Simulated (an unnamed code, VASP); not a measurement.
# One calculation of AlN, two programs

```
Al N
1.0
     0.00000    2.18488    2.18488
     2.17461    0.00000    2.18488
     2.17461    2.18488    0.00000
Al N
1 1
Direct
  0.00000 0.00000 0.00000
  0.25000 0.25000 0.25000
```

Change from the starting cell: uniaxial_x strain -0.5%.

Alike in both runs: task single point; functional HSE06; k mesh 8 × 8 × 8; no spin polarisation.

```csv
,VASP,unnamed code
version,VASP 6.6.1,unnamed code
potentials or method,"VASP PAW PBE potentials, release 64 (Al, N)","plane waves, PAW"
plane-wave cutoff (eV),520,420
occupations,"gaussian, width 0.01 eV",fixed
valence electrons in the cell,8,8
```

The unnamed code gave:

* gap on the k mesh at the Fermi level (eV): 4.53
* pressure (GPa): 0.3
* traceless stress, the component that is largest in VASP (GPa): 0.44

**Question.** What did VASP give for the same quantities?

**Answer.** gap on the k mesh at the Fermi level (eV): 4.53; pressure (GPa): 0.2; traceless stress, the component that is largest in VASP (GPa): 0.44.

The unnamed code's warnings: stress exchange threshold loose, stress scf threshold loose.

How long it took:

|  | VASP | unnamed code |
| --- | --- | --- |
| wall time | not given | 15 s |
| run on | 1 core | 4 threads |
| processor | Intel Xeon Platinum 8259CL (Skylake/Cascade Lake) | not recorded |
| launch command | `mpirun -np 1 vasp_std > vasp.out` | `dft run input.yaml --threads 4 --pin off --max-ram 3686MiB --backend cpu --events-out ev --progress --plain --runs-dir out` |

Each run was timed once on a host shared with other jobs, which can slow it. A time includes anything else that the run computed. The unnamed code was a development build. These times show the scale of the cost.
